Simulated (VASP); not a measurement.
# Si62B (a cell with a defect) in VASP: single point with LDA

Aim: the single point of Si62B (a cell with a defect) with LDA.

Everything below comes from runs of VASP 6.6.1. Logs are shortened: lines on timing, memory, paths and dates and some standing lists are left out, and cuts for length are marked.

## Step 1: The cell of the first run

The cell holds a defect, 63 atoms: a = 10.860 Å, b = 10.860 Å, c = 10.860 Å, α = 90.00°, β = 90.00°, γ = 90.00°.

## Step 2: Single point, LDA, collinear spin, zero start

Contents of INCAR:

```
ALGO = Normal
EDIFF = 1E-6
ENCUT = 520
ISIF = 2
ISMEAR = -1
ISPIN = 2
LASPH = True
LCHARG = True
LELF = True
LORBIT = 11
LREAL = Auto
LVHAR = True
LWAVE = False
MAGMOM = 0 0 0 0 0 0 0 0 0 0 0 0 0 0 0 0 0 0 0 0 0 0 0 0 0 0 0 0 0 0 0 0 0 0 0 0 0 0 0 0 0 0 0 0 0 0 0 0 0 0 0 0 0 0 0 0 0 0 0 0 0 0 0
NBANDS = 166
NELECT = 253.0
NELM = 150
PREC = Accurate
SIGMA = 0.05
```

Contents of KPOINTS:

```
k-points
0
Gamma
  1 1 1
```

Contents of POSCAR:

```
Si62B
1.0
   10.8600000000      0.0000000000      0.0000000000
    0.0000000000     10.8600000000      0.0000000000
    0.0000000000      0.0000000000     10.8600000000
Si B
62 1
Direct
    0.5019659300      0.0069208103      0.0090037753
    0.6328965009      0.1306183241      0.1374326888
    0.7503608656      0.2503991713     -0.0003255985
    0.8756431860      0.3762465009      0.1236880295
    0.7627085635      0.0367738490      0.2912905157
   -0.0007945672      0.0003688766      0.0024688766
    0.1324492634      0.1274466851      0.1153471455
    0.2564627993      0.2531523941     -0.0114935543
    0.3753673112      0.3770986188      0.1220520258
    0.5022927256      0.4981906998     -0.0054937385
    0.6269905157      0.6247273481      0.1201622468
    0.7519492634      0.7562222836      0.0037761510
    0.8699139042      0.8933141805      0.1411533149
    0.2457197053      0.0035107735      0.2526394107
    0.3761202578      0.1255625230      0.3763309392
    0.5010072744      0.2563882136      0.2538069061
    0.6194385820      0.3886846225      0.3762546041
    0.7493702578      0.5012436464      0.2487425414
    0.8745837937      0.6252859116      0.3746222836
    0.4998616022     -0.0040405157      0.5007232044
    0.6575150092      0.1091176796      0.6011717311
    0.8623925414      0.3338544199      0.5884718232
    0.7492383978     -0.0091189687      0.7564558932
    0.8745319521      0.1232261510      0.8750627072
   -0.0020172192      0.5048730203      0.0002774401
    0.1226140884      0.6305438306      0.1268290055
    0.2515947514      0.7510530387      0.0013185083
    0.3737269797      0.8786742173      0.1281630755
    0.0050052486      0.2481975138      0.2363636280
    0.1236945672      0.3709552486      0.3684150092
    0.2494604052      0.5028493554      0.2478833333
    0.3684476059      0.6364038674      0.3718554328
    0.5050953039      0.7532335175      0.2462993554
    0.6297454880      0.8801426335      0.3760694291
   -0.0327497238      0.0239790055      0.5160213628
    0.1250515654      0.1242403315      0.6290573665
    0.2487134438      0.2486330571      0.4993376611
    0.3790974217      0.3723416206      0.6214321363
    0.4924792818      0.5095842541      0.4975683241
    0.6257611418      0.6225267035      0.6245669429
    0.7504153775      0.7499763352      0.5017174033
    0.8756254144      0.8686146409      0.6341507366
    0.2527800184     -0.0011095764      0.7526988029
    0.3880522099      0.1283285451      0.8651324125
    0.5209555249      0.2429019337      0.7271976980
    0.6273691529      0.3713847145      0.8665626151
    0.7549334254      0.4838247698      0.7317383057
    0.8729751381      0.6211742173      0.8687229282
   -0.0025272560      0.7584792818      0.2535983425
    0.1038093923      0.8978545120      0.3821110497
   -0.0078697053      0.4875592081      0.4943585635
    0.1229951197      0.6160377532      0.6180210866
    0.2368812155      0.7598675875      0.4965673112
    0.3721411602      0.8722890424      0.6260340700
   -0.0048256906      0.2488879374      0.7448903315
    0.1197627993      0.3786602210      0.8717195212
    0.2511506446      0.4968075506      0.7463417127
    0.3733500921      0.6236345304      0.8738993554
    0.5007092081      0.7483441989      0.7519329650
    0.6190949355      0.8760783610      0.8833187845
    0.0057398711      0.7416600368      0.7488411602
    0.1241771639      0.8729969613      0.8765874770
    0.8123954880      0.1357325046      0.4896978821
```

Potentials or basis: VASP PAW LDA potentials, release 64 (Si, B).

On the command line:

```sh
cat potpaw_LDA.64/Si/POTCAR potpaw_LDA.64/B/POTCAR > POTCAR
mpirun -np 1 vasp_gam > vasp.out
```

OUTCAR:

```text
EDIFF = 1E-6
   ENCUT = 520
   ISIF = 2
   ISMEAR = -1
   ISPIN = 2
   LASPH = True
   LORBIT = 11
   LREAL = Auto
   NELECT = 253.0
   NELM = 150
   PREC = Accurate

 ion  position               nearest neighbor table
   1  0.502  0.007  0.009-  60 2.35  28 2.36  44 2.39   2 2.40
   2  0.633  0.131  0.137-  16 2.35   3 2.36   1 2.40   5 2.41
   3  0.750  0.250  1.000-   4 2.35  24 2.36   2 2.36  46 2.37
   4  0.876  0.376  0.124-  29 2.32  25 2.35   3 2.35  18 2.36
   5  0.763  0.037  0.291-   2 2.41  34 2.41  63 2.47  13 2.54
   6  0.999  0.000  0.002-   7 2.35  24 2.35  13 2.36  62 2.37
[... 8 lines left out ...]
  15  0.376  0.126  0.376-  37 2.34  14 2.36  20 2.37  16 2.37
  16  0.501  0.256  0.254-  17 2.34   2 2.35   9 2.37  15 2.37
  17  0.619  0.389  0.376-  39 2.32  18 2.32  16 2.34
  18  0.749  0.501  0.249-  17 2.32  11 2.35  19 2.35   4 2.36
  19  0.875  0.625  0.375-  18 2.35  41 2.36  51 2.36  49 2.37
  20  0.500  0.996  0.501-  34 2.32  54 2.36  15 2.37  21 2.37
  21  0.658  0.109  0.601-  63 2.09  23 2.34  20 2.37  45 2.49
  22  0.862  0.334  0.588-  51 2.41  55 2.41  63 2.46  47 2.54
  23  0.749  0.991  0.756-  42 2.33  60 2.33  21 2.34  24 2.36
  24  0.875  0.123  0.875-   6 2.35   3 2.36  23 2.36  55 2.36
  25  0.998  0.505  0.000-  48 2.34   4 2.35  56 2.36  26 2.36
  26  0.123  0.631  0.127-  27 2.35  31 2.36  25 2.36  49 2.38
  27  0.252  0.751  0.001-  62 2.35  26 2.35  28 2.36  58 2.36
  28  0.374  0.879  0.128-  33 2.35   1 2.36  27 2.36  14 2.37
  29  0.005  0.248  0.236-   7 2.32   4 2.32  30 2.34
  30  0.124  0.371  0.368-  29 2.34  51 2.35  37 2.37  31 2.37
  31  0.249  0.503  0.248-  26 2.36  32 2.36   9 2.37  30 2.37
  32  0.368  0.636  0.372-  39 2.36  31 2.36  33 2.38  53 2.38
  33  0.505  0.753  0.246-  28 2.35  11 2.36  32 2.38  34 2.39
  34  0.630  0.880  0.376-  20 2.32  41 2.36  33 2.39   5 2.41
  35  0.967  0.024  0.516-  63 2.09  42 2.34  36 2.37  50 2.49
[... 26 lines left out ...]
  62  0.124  0.873  0.877-  27 2.35  61 2.37   6 2.37  43 2.37
  63  0.812  0.136  0.490-  21 2.09  35 2.09  22 2.46   5 2.47

  LATTYP: Found a simple cubic cell.
 ALAT       =    10.8600000000

  Lattice vectors:

 A1 = (  10.8600000000,   0.0000000000,   0.0000000000)
 A2 = (   0.0000000000,  10.8600000000,   0.0000000000)
 A3 = (   0.0000000000,   0.0000000000,  10.8600000000)

Analysis of symmetry for initial positions (statically):
=====================================================================
 Subroutine PRICEL returns:
 Original cell was already a primitive cell.

 Routine SETGRP: Setting up the symmetry group for a
 simple cubic supercell.

 Subroutine GETGRP returns: Found  1 space group operations
 (whereof  1 operations were pure point group operations)
 out of a pool of 48 trial point group operations.

The static configuration has the point symmetry C_1 .

Analysis of symmetry for dynamics (positions and initial velocities):
=====================================================================
 Subroutine PRICEL returns:
 Original cell was already a primitive cell.

 Routine SETGRP: Setting up the symmetry group for a
 simple cubic supercell.

 Subroutine GETGRP returns: Found  1 space group operations
 (whereof  1 operations were pure point group operations)
 out of a pool of 48 trial point group operations.

The dynamic configuration has the point symmetry C_1 .

Analysis of structural, dynamic, and magnetic symmetry:
=====================================================================
 Subroutine PRICEL returns:
 Original cell was already a primitive cell.

 Routine SETGRP: Setting up the symmetry group for a
 simple cubic supercell.

 Subroutine GETGRP returns: Found  1 space group operations
 (whereof  1 operations were pure point group operations)
 out of a pool of 48 trial point group operations.

The overall configuration has the point symmetry C_1 .

 Subroutine INISYM returns: Found  1 space group operations
 (whereof  1 operations are pure point group operations),
 and found     1 'primitive' translations

[... 191 lines left out ...]
   NELM   =    150;   NELMIN=  2; NELMDL= -5     # of ELM steps
   EDIFF  = 0.1E-05   stopping-criterion for ELM
   LREAL  =      T    real-space projection
   EDIFFG = 0.1E-04   stopping-criterion for IOM
   NSW    =      0    number of steps for IOM
   IBRION =     -1    ionic relax: 0-MD 1-quasi-New 2-CG
   NFREE  =      0    steps in history (QN), initial steepest desc. (CG)
   ISIF   =      2    stress and relaxation
   ISYM   =      2    0-nonsym 1-usesym 2-fastsym
   POTIM  = 0.5000    time-step for ionic-motion
   TEBEG  =    0.0;   TEEND  =   0.0 temperature during run
   PSTRESS=    0.0 pullay stress
   NELECT =     253.0000    total number of electrons
   NUPDOWN=      -1.0000    fix difference up-down
   EMIN   =  10.00;   EMAX   =-10.00  energy-range for DOS
   EFERMI =   0.00;   METHOD = LEGACY
   ISMEAR =    -1;   SIGMA  =   0.05  broadening in eV -4-tet -1-fermi 0-gaus
   EFERMI_NEDOS =   21; number of points for ismear=-14 and -15
   IALGO  =     38    algorithm
   IMIX   =      4    mixing-type and parameters
     AMIX     =   0.40;   BMIX     =  1.00
     AMIX_MAG =   1.60;   BMIX_MAG =  1.00
  volume/ion in A,a.u.               =      20.33       137.20
  Fermi-wavevector in a.u.,A,eV,Ry     =   0.953422  1.801706 12.367880  0.909014
  Thomas-Fermi vector in A             =   2.082076
   LORBIT       =     11    0 simple, 1 ext, 2 COOP (PROOUT), +10 PAW based schemes
   GGA     = CA    functional components
   LHFCALC =     F    Hartree Fock is set to
   AEXX    =    0.0000 exact exchange contribution
   IVDW    =     0    specifies the selected vdW correction
   LEPSILON=     F    determine dielectric tensor
   LRPA    =     F    only Hartree local field effects (RPA)
 spin polarized calculation
  energy-cutoff  :      520.00
  volume of cell :     1280.82
 maximum number of plane-waves:     17229
 NGX is ok and might be reduce to    84

 number of electron     252.9999997 magnetization      -0.0001608

 number of electron     252.9999997 magnetization       0.0000048

 Free energy of the ion-electron system (eV)
  ---------------------------------------------------
  ext. energy  EPLUGINS =         0.00000000
  ---------------------------------------------------
  free energy    TOTEN  =      -352.67668533 eV

  energy without entropy =     -352.55155996  energy(sigma->0) =     -352.61412265

 E-fermi :   5.8627     XC(G=0):  -9.5565

 val. band max:        5.8526555058   @ k =   0.0000   0.0000   0.0000
 cond. band min:       6.0078920291   @ k =   0.0000   0.0000   0.0000
 fundamental gap:      0.1552365233
 Fermi energy:         5.8627212102

 spin component 1

 k-point     1 :       0.0000    0.0000    0.0000
  band No.  band energies     occupation
      1      -6.3217      1.00000
      2      -5.3566      1.00000
      3      -5.2717      1.00000
      4      -5.2403      1.00000
      5      -5.2380      1.00000
      6      -5.1955      1.00000
[... 130 lines left out ...]
    137       6.6898      0.00000
    138       6.7227      0.00000
 Fermi energy:         5.8627212102

 spin component 2

 k-point     1 :       0.0000    0.0000    0.0000
  band No.  band energies     occupation
      1      -6.3217      1.00000
      2      -5.3566      1.00000
      3      -5.2717      1.00000
      4      -5.2403      1.00000
      5      -5.2380      1.00000
      6      -5.1955      1.00000
[... 130 lines left out ...]
    137       6.6898      0.00000
    138       6.7227      0.00000
 [bands above 138 left out]

------------------------ aborting loop because EDIFF is reached ----------------------------------------

  FORCE on cell =-STRESS in cart. coord.  units (eV):
  Direction    XX          YY          ZZ          XY          YZ          ZX
  --------------------------------------------------------------------------------------
  -------------------------------------------------------------------------------------
  Total       -5.6201556     -5.7323643     -5.6428889     -1.9469072    -11.8169265     -1.9564956
  in kB       -7.0302286     -7.1705899     -7.0586656     -2.4353779    -14.7817427     -2.4473720
  external PRESSURE =      -7.0864947 kB  Pullay stress =       0.0000000 kB

 VOLUME and BASIS-vectors are now :
 -----------------------------------------------------------------------------
  energy-cutoff  :      520.00
  volume of cell :     1280.82
      direct lattice vectors                 reciprocal lattice vectors
    10.860000000  0.000000000  0.000000000     0.092081031  0.000000000  0.000000000
     0.000000000 10.860000000  0.000000000     0.000000000  0.092081031  0.000000000
     0.000000000  0.000000000 10.860000000     0.000000000  0.000000000  0.092081031

 POSITION                                       TOTAL-FORCE (eV/Angst)
 -----------------------------------------------------------------------------------
      5.45135      0.07516      0.09778         0.001806      0.001865      0.001968
      6.87326      1.41851      1.49252        -0.000717     -0.000196     -0.003953
      8.14892      2.71934     10.85646         0.003512      0.002278     -0.001714
      9.50948      4.08604      1.34325        -0.004898      0.001059      0.000381
      8.28301      0.39936      3.16342        -0.001328     -0.002681     -0.007768
     10.85137      0.00401      0.02681        -0.001443      0.000162     -0.003580
[... 55 lines left out ...]
      1.34856      9.48075      9.51974        -0.003586     -0.001045      0.002417
      8.82261      1.47405      5.31812         0.007449      0.004512     -0.000146
 -----------------------------------------------------------------------------------
    total drift:                                0.005838     -0.002881     -0.007498

  FREE ENERGIE OF THE ION-ELECTRON SYSTEM (eV)
  ---------------------------------------------------
  free  energy   TOTEN  =      -352.6766853340 eV

  energy  without entropy=     -352.5515599571  energy(sigma->0) =     -352.61412265

 total charge

# of ion       s       p       d       tot
------------------------------------------
    1        0.749   0.947   0.000   1.696
    2        0.750   0.942   0.000   1.692
    3        0.747   0.964   0.000   1.711
    4        0.749   0.965   0.000   1.713
    5        0.778   0.813   0.000   1.590
    6        0.749   0.960   0.000   1.709
[... 55 lines left out ...]
   62        0.749   0.958   0.000   1.707
   63        0.665   0.950   0.000   1.616
--------------------------------------------------
tot         47.377  59.472   0.000 106.849

 magnetization (x)

# of ion       s       p       d       tot
------------------------------------------
    1        0.000  -0.000   0.000  -0.000
    2        0.000  -0.000   0.000  -0.000
    3        0.000  -0.000   0.000   0.000
    4        0.000   0.000   0.000   0.000
    5       -0.000  -0.000   0.000  -0.000
    6        0.000  -0.000   0.000  -0.000
[... 55 lines left out ...]
   62       -0.000   0.000   0.000   0.000
   63        0.000   0.000   0.000   0.000
--------------------------------------------------
tot         -0.000   0.000   0.000   0.000
```

It took 9.7 min on 1 thread of Intel Xeon Platinum 8488C (Sapphire Rapids), shared host; peak memory 0.92 GiB.

What came out:

```
Free energy                                           : -352.6767 eV
Largest force                                         : 0.009 eV/Å
Net moment                                            : 0.00 μB per cell
Valence electrons inside the program's atomic spheres : Si 1.70, 1.69, 1.71, 1.59, 1.68, 1.66, 1.72, 1.73, 1.67 (each value once); B 1.62
```

Forces in eV/Å, atoms in the order of the input:
```
Si   0.002  0.002  0.002
Si  -0.001  0.000 -0.004
Si   0.004  0.002 -0.002
Si  -0.005  0.001  0.000
Si  -0.001 -0.003 -0.008
Si  -0.001  0.000 -0.004
Si   0.002 -0.002 -0.002
Si  -0.002 -0.002 -0.002
Si   0.000  0.001  0.003
Si   0.003 -0.002 -0.002
Si   0.000 -0.005  0.002
Si   0.006  0.001  0.001
Si  -0.004 -0.003  0.002
Si  -0.001  0.001  0.001
Si   0.001  0.001  0.001
Si  -0.004 -0.001 -0.001
Si   0.004  0.000  0.005
Si   0.001 -0.001 -0.001
Si   0.000  0.000  0.002
Si  -0.003 -0.002  0.003
Si  -0.009  0.001  0.001
Si  -0.005 -0.001 -0.003
Si   0.001  0.000  0.002
Si  -0.002  0.000  0.000
Si  -0.002  0.002  0.000
Si   0.000  0.000  0.000
Si   0.000  0.002  0.000
Si  -0.002 -0.003  0.002
Si   0.000  0.000  0.003
Si   0.003  0.000  0.004
Si  -0.001  0.003  0.002
Si   0.002 -0.001 -0.002
Si   0.004  0.004  0.003
Si   0.002 -0.001 -0.005
Si   0.006  0.002 -0.002
Si   0.004  0.001 -0.001
Si   0.002  0.002  0.000
Si   0.000  0.001  0.003
Si  -0.001  0.001 -0.002
Si   0.000  0.002  0.000
Si   0.000 -0.001 -0.001
Si  -0.005 -0.003  0.000
Si   0.002  0.000  0.002
Si  -0.001  0.000  0.001
Si   0.001  0.001 -0.004
Si  -0.004  0.000  0.001
Si   0.003  0.003  0.002
Si  -0.002  0.000  0.001
Si  -0.001 -0.007  0.001
Si  -0.002  0.003 -0.001
Si   0.000  0.004 -0.001
Si   0.000 -0.003 -0.001
Si  -0.003  0.000 -0.002
Si   0.002  0.001  0.000
Si  -0.001  0.000  0.003
Si  -0.001 -0.002  0.003
Si   0.003 -0.001 -0.003
Si  -0.004 -0.002  0.001
Si   0.003  0.001 -0.003
Si   0.000 -0.002 -0.003
Si   0.003  0.002 -0.001
Si  -0.004 -0.001  0.002
B    0.007  0.005  0.000
```

Levels at points of the mesh, in eV from the Fermi level:
Spin up:
| k point | band 123 | band 124 | band 125 | band 126 | band 127 | band 128 | band 129 | band 130 | band 131 | band 132 |
| --- | --- | --- | --- | --- | --- | --- | --- | --- | --- | --- |
| (0.00, 0.00, 0.00) | -0.73 | -0.59 | -0.43 | -0.11 | -0.01 | 0.15 | 0.33 | 0.35 | 0.39 | 0.47 |
Spin down:
```tsv
k point	band 124	band 125	band 126	band 127	band 128	band 129	band 130	band 131
(0.00, 0.00, 0.00)	-0.59	-0.43	-0.11	-0.01	0.15	0.33	0.35	0.39
```

Caveat: the k points lie up to 0.58 Å⁻¹ apart; the cell carries a net charge on a neutralising background, which shifts energy and pressure; the cell is charged against a uniform background, so pressure and absolute levels hang on convention; no moment was typed at the start, so none could form.
